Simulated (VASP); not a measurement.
# KCl (Fm-3m) in VASP: notebook

The runs below take KCl through single point, relaxation of cell and atoms, with LDA.

All numbers are computed with VASP 6.6.1; they aren't measurements. Logs are shortened: lines on timing, memory, paths and dates and some standing lists are left out, and cuts for length are marked.

### 1 The cell of the first run

The structure is cubic, space group Fm-3m (No. 225). The conventional cell has a = 6.284 Å, b = 6.284 Å, c = 6.284 Å, α = 90.00°, β = 90.00°, γ = 90.00°. Within 4.1 Å of K (site symmetry m-3m) lie 6 Cl at 3.14 Å. Within 4.1 Å of Cl (site symmetry m-3m) lie 6 K at 3.14 Å.

### 2 Single point, LDA

Contents of INCAR:

```
ALGO = Normal
EDIFF = 1E-6
ENCUT = 500
GGA_COMPAT = False
ISIF = 2
ISMEAR = 0
LASPH = True
LCHARG = False
LREAL = False
LWAVE = False
NBANDS = 15
NELM = 120
PREC = Accurate
SIGMA = 0.1
```

Contents of KPOINTS:

```
k-points
0
Gamma
  6 6 6
```

Contents of POSCAR:

```
KCl
1.0
    0.0000000000      3.1418713000      3.1418713000
    3.1418713000      0.0000000000      3.1418713000
    3.1418713000      3.1418713000      0.0000000000
K Cl
1 1
Direct
    0.0000000000      0.0000000000      0.0000000000
    0.5000000000      0.5000000000      0.5000000000
```

Potentials or basis: VASP PAW LDA potentials, release 64 (K_sv, Cl).

The run is started by

```
$ cat potpaw_LDA.64/K_sv/POTCAR potpaw_LDA.64/Cl/POTCAR > POTCAR
$ mpirun -np 1 vasp_std > vasp.out
```

OUTCAR:

```text
EDIFF = 1E-6
   ENCUT = 500
   ISIF = 2
   ISMEAR = 0
   LASPH = True
   LREAL = False
   NELM = 120
   PREC = Accurate

 ion  position               nearest neighbor table
   1  0.000  0.000  0.000-   2 3.14   2 3.14   2 3.14   2 3.14   2 3.14   2 3.14
   2  0.500  0.500  0.500-   1 3.14   1 3.14   1 3.14   1 3.14   1 3.14   1 3.14

  LATTYP: Found a face centered cubic cell.
 ALAT       =     6.2837426000

  Lattice vectors:

 A1 = (   0.0000000000,   3.1418713000,   3.1418713000)
 A2 = (   3.1418713000,   0.0000000000,   3.1418713000)
 A3 = (   3.1418713000,   3.1418713000,   0.0000000000)

Analysis of symmetry for initial positions (statically):
=====================================================================
 Subroutine PRICEL returns:
 Original cell was already a primitive cell.

 Routine SETGRP: Setting up the symmetry group for a
 face centered cubic supercell.

 Subroutine GETGRP returns: Found 48 space group operations
 (whereof 48 operations were pure point group operations)
 out of a pool of 48 trial point group operations.

The static configuration has the point symmetry O_h .

Analysis of symmetry for dynamics (positions and initial velocities):
=====================================================================
 Subroutine PRICEL returns:
 Original cell was already a primitive cell.

 Routine SETGRP: Setting up the symmetry group for a
 face centered cubic supercell.

 Subroutine GETGRP returns: Found 48 space group operations
 (whereof 48 operations were pure point group operations)
 out of a pool of 48 trial point group operations.

The dynamic configuration has the point symmetry O_h .

 Subroutine INISYM returns: Found 48 space group operations
 (whereof 48 operations are pure point group operations),
 and found     1 'primitive' translations

----------------------------------------------------------------------------------------

                                     Primitive cell

  volume of cell :      62.0291

  direct lattice vectors                    reciprocal lattice vectors
     0.000000000  3.141871300  3.141871300    -0.159140828  0.159140828  0.159140828
     3.141871300  0.000000000  3.141871300     0.159140828 -0.159140828  0.159140828
     3.141871300  3.141871300  0.000000000     0.159140828  0.159140828 -0.159140828

  length of vectors
     4.443277004  4.443277004  4.443277004     0.275640000  0.275640000  0.275640000

  position of ions in fractional coordinates (direct lattice)
     0.000000000  0.000000000  0.000000000
     0.500000000  0.500000000  0.500000000

  ion indices of the primitive-cell ions
   primitive index   ion index
[... 78 lines left out ...]
   EMIN   =  10.00;   EMAX   =-10.00  energy-range for DOS
   EFERMI =   0.00;   METHOD = LEGACY
   ISMEAR =     0;   SIGMA  =   0.10  broadening in eV -4-tet -1-fermi 0-gaus
   EFERMI_NEDOS =   21; number of points for ismear=-14 and -15
   IALGO  =     38    algorithm
   IMIX   =      4    mixing-type and parameters
     AMIX     =   0.40;   BMIX     =  1.00
     AMIX_MAG =   1.60;   BMIX_MAG =  1.00
  volume/ion in A,a.u.               =      31.01       209.30
  Fermi-wavevector in a.u.,A,eV,Ry     =   1.042117  1.969315 14.776031  1.086008
  Thomas-Fermi vector in A             =   2.176768
   LORBIT       =      0    0 simple, 1 ext, 2 COOP (PROOUT), +10 PAW based schemes
   GGA     = CA    functional components
   LHFCALC =     F    Hartree Fock is set to
   AEXX    =    0.0000 exact exchange contribution
   IVDW    =     0    specifies the selected vdW correction
   LEPSILON=     F    determine dielectric tensor
   LRPA    =     F    only Hartree local field effects (RPA)
 non-spin polarized calculation
 Gauss-broadening in eV      SIGMA  =   0.10
  energy-cutoff  :      500.00
  volume of cell :       62.03
 maximum number of plane-waves:      1591
   NGX = 17   NGY = 17   NGZ = 17

 number of electron      16.0000002 magnetization

 Free energy of the ion-electron system (eV)
  ---------------------------------------------------
  ext. energy  EPLUGINS =         0.00000000
  ---------------------------------------------------
  free energy    TOTEN  =        -7.37279627 eV

  energy without entropy =       -7.37279627  energy(sigma->0) =       -7.37279627

 E-fermi :  -1.5660     XC(G=0):  -8.1287

 val. band max:       -2.0652342710   @ k =   0.0000   0.0000   0.0000
 cond. band min:       2.6961548362   @ k =   0.0000   0.0000   0.0000
 fundamental gap:      4.7613891072
 Fermi energy:        -1.5660372578

 k-point     1 :       0.0000    0.0000    0.0000
  band No.  band energies     occupation
      1     -28.8870      2.00000
      2     -14.0965      2.00000
      3     -12.5849      2.00000
      4     -12.5849      2.00000
      5     -12.5849      2.00000
      6      -2.0652      2.00000
      7      -2.0652      2.00000
      8      -2.0652      2.00000
      9       2.6962      0.00000
     10       6.0216      0.00000
     11       6.0216      0.00000
     12       6.0216      0.00000
     13       6.9575      0.00000
     14       6.9575      0.00000
[... 257 lines left out ...]
      2     -14.0666      2.00000
      3     -12.7199      2.00000
      4     -12.6713      2.00000
      5     -12.5286      2.00000
      6      -2.6768      2.00000
      7      -2.5196      2.00000
      8      -2.4487      2.00000
      9       4.8385      0.00000
     10       6.5171      0.00000
     11       6.6810      0.00000
     12       7.8574      0.00000
     13       8.6981      0.00000
     14       9.4869      0.00000
     15       9.9897      0.00000

------------------------ aborting loop because EDIFF is reached ----------------------------------------

  FORCE on cell =-STRESS in cart. coord.  units (eV):
  Direction    XX          YY          ZZ          XY          YZ          ZX
  --------------------------------------------------------------------------------------
  -------------------------------------------------------------------------------------
  Total       -0.7232313     -0.7232313     -0.7232313      0.0000000     -0.0000000      0.0000000
  in kB      -18.6806771    -18.6806771    -18.6806771      0.0000000     -0.0000000      0.0000000
  external PRESSURE =     -18.6806771 kB  Pullay stress =       0.0000000 kB

 VOLUME and BASIS-vectors are now :
 -----------------------------------------------------------------------------
  energy-cutoff  :      500.00
  volume of cell :       62.03
      direct lattice vectors                 reciprocal lattice vectors
     0.000000000  3.141871300  3.141871300    -0.159140828  0.159140828  0.159140828
     3.141871300  0.000000000  3.141871300     0.159140828 -0.159140828  0.159140828
     3.141871300  3.141871300  0.000000000     0.159140828  0.159140828 -0.159140828

 POSITION                                       TOTAL-FORCE (eV/Angst)
 -----------------------------------------------------------------------------------
      0.00000      0.00000      0.00000         0.000000      0.000000      0.000000
      3.14187      3.14187      3.14187        -0.000000     -0.000000     -0.000000
 -----------------------------------------------------------------------------------
    total drift:                                0.000000     -0.000000     -0.000000

  FREE ENERGIE OF THE ION-ELECTRON SYSTEM (eV)
  ---------------------------------------------------
  free  energy   TOTEN  =        -7.3727962667 eV

  energy  without entropy=       -7.3727962667  energy(sigma->0) =       -7.37279627
```

OSZICAR:

```text
N       E                     dE             d eps       ncg     rms          rms(c)
DAV:   1     0.104413129841E+03    0.10441E+03   -0.68303E+03   480   0.924E+02
DAV:   2    -0.131765324882E+01   -0.10573E+03   -0.96125E+02   614   0.247E+02
DAV:   3    -0.743962378937E+01   -0.61220E+01   -0.60864E+01   662   0.514E+01
DAV:   4    -0.766677759512E+01   -0.22715E+00   -0.22710E+00   737   0.968E+00
DAV:   5    -0.766868816111E+01   -0.19106E-02   -0.19105E-02   676   0.961E-01    0.346E+00
DAV:   6    -0.740081727815E+01    0.26787E+00   -0.36840E-01   599   0.321E+00    0.278E+00
DAV:   7    -0.737333336610E+01    0.27484E-01   -0.60046E-02   648   0.153E+00    0.161E+00
DAV:   8    -0.737269018204E+01    0.64318E-03   -0.10476E-02   679   0.771E-01    0.232E-01
DAV:   9    -0.737267652340E+01    0.13659E-04   -0.49282E-04   599   0.131E-01    0.806E-02
DAV:  10    -0.737279471531E+01   -0.11819E-03   -0.75062E-05   537   0.632E-02    0.126E-02
DAV:  11    -0.737279580657E+01   -0.10913E-05   -0.35048E-06   693   0.132E-02    0.551E-03
DAV:  12    -0.737279626668E+01   -0.46011E-06   -0.11873E-06   470   0.788E-03
   1 F= -.73727963E+01 E0= -.73727963E+01  d E =-.118096E-13
```

stdout:

```text
POSCAR found type information on POSCAR K Cl
 POSCAR found :  2 types and       2 ions
 scaLAPACK will be used
 LDA part: xc-table for (Slater(with rela. corr.)+CA(PZ))
 , standard interpolation
 POSCAR, INCAR and KPOINTS ok, starting setup
 FFT: planning ... GRIDC
 FFT: planning ... GRID_SOFT
 FFT: planning ... GRID
 WAVECAR not read
 entering main loop
```

It took 8.7 s on 1 thread of Intel Xeon (Emerald Rapids), shared host; peak memory 0.15 GiB.

What came out:

```yaml
Free_energy: -7.3728 eV
Pressure: -1.9 GPa
Band_gap_on_the_k_mesh: 4.76 eV
```

Levels at points of the mesh, in eV from the valence-band top:
| k point | band 5 | band 6 | band 7 | band 8 | band 9 | band 10 | band 11 | band 12 |
| --- | --- | --- | --- | --- | --- | --- | --- | --- |
| (0.00, 0.00, 0.00) | -10.52 | 0.00 | 0.00 | 0.00 | 4.76 | 8.09 | 8.09 | 8.09 |
| (0.50, 0.00, 0.00) | -10.27 | -1.14 | -0.35 | -0.35 | 7.20 | 8.27 | 10.29 | 10.29 |
| (0.50, 0.50, 0.00) | -10.58 | -0.70 | -0.24 | -0.24 | 6.16 | 7.99 | 9.67 | 10.05 |

[end of part 1 of 2]
